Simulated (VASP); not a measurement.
Runs of VASP 6.6.1 on Cr. The structure is that of space group Fm-3m (No. 225), or close to it. The cells are those of the table. This isn't the form of Cr at room conditions, which is bcc.

```tsv
task	cell	k mesh	gap on the mesh (eV)	pressure (GPa)
single point	a = 2.590 Å, angles 60.0°, 1 atom	15 × 15 × 15	none	-0.2
single point	a = 2.482 Å, angles 60.0°, 1 atom	17 × 17 × 17	none	(b)
single point	a = 2.590 Å, angles 60.0°, 1 atom	17 × 17 × 17	none	(a)
single point	a = 2.690 Å, angles 60.0°, 1 atom	17 × 17 × 17	none	-19.2
single point	a = 2.657 Å, angles 60.0°, 1 atom	17 × 17 × 17	none	-14.2
single point	a = 2.555 Å, angles 60.0°, 1 atom	17 × 17 × 17	none	9.3
single point	a = 2.624 Å, angles 60.0°, 1 atom	17 × 17 × 17	none	-8.0
relaxation of cell and atoms	relaxed from a = 2.569 Å, angles 60.0°, 1 atom	15 × 15 × 15	none	-0.1
```

Alike in all rows: level BLYP; potentials or basis VASP PAW PBE potentials, release 64 (Cr_pv); no spin polarisation; cutoff (eV) 500; smearing fermi-dirac 0.1 eV.

Task: Estimate the missing entries.

Result: (a) -0.3; (b) 35.7.

Caveats: the PAW data sets were made with another functional, which shifts forces and pressure a little; the run has no spin polarisation; an empty level that is flat over the whole mesh can mark a ghost state of the potentials, or a narrow d or f band (at least some runs); the cell stands under tension (at least some runs); the cell stands under pressure (at least some runs).

A gap of «none» marks levels without a gap at the run's occupations.

Wall time of the runs: BLYP single point (7 runs), 20 to 52 s each; BLYP cell relaxation, 98 s. They ran on one MPI rank of Intel Xeon 8259CL. Launch command: `mpirun -np 1 vasp_std > vasp.out`. Each time covers all that its run computed. The machines were shared with other jobs, which can slow a run.
